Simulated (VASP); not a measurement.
ZnSiP2, 8 atoms in the cell. The structure is tetragonal, space group I-42d (No. 122). The conventional cell has a = 5.525 Å, b = 5.525 Å, c = 10.740 Å, α = 90.00°, β = 90.00°, γ = 90.00°. Zn (site symmetry -4) has 4 P at 2.43 Å within 3.2 Å. Within 3.1 Å of Si (site symmetry -4) lie 4 P at 2.31 Å. P (site symmetry 2) has 2 Si at 2.31 Å and 2 Zn at 2.43 Å within 3.1 Å. 

| Item | Value |
| --- | --- |
| Program | VASP 6.6.1 |
| Task | relaxation of shape and atoms at fixed volume |
| Functional | PBE |
| Potentials or basis | VASP PAW PBE potentials, release 64 (Zn, Si, P) |
| Cutoff | 500 eV |
| k mesh | 8 × 8 × 8 |
| Occupations | gaussian, width 0.02 eV |
| Spin | no spin polarisation |
| Dipole correction | no |
| Further INCAR settings | ALGO = Normal; EDIFF = 1e-07; IBRION = 2; EDIFFG = -0.01; NSW = 50; ISIF = 4 |

Potentials or basis: VASP PAW PBE potentials, release 64 (Zn, Si, P).

Run with:

```bash
$ cat potpaw_PBE.64/Zn/POTCAR potpaw_PBE.64/Si/POTCAR potpaw_PBE.64/P/POTCAR > POTCAR
$ mpirun -np 1 vasp_std > vasp.out
```

Hardware: 1 thread of Intel(R) Xeon(R) 6975P-C (Granite Rapids), with other jobs on the host.

Problem. Estimate the wall time of this run.

Solution. It took 7 min on 1 thread of Intel(R) Xeon(R) 6975P-C (Granite Rapids), with other jobs on the host, peak memory 0.48 GiB. Counts: scf iterations 28, k points 59, ion steps 3.
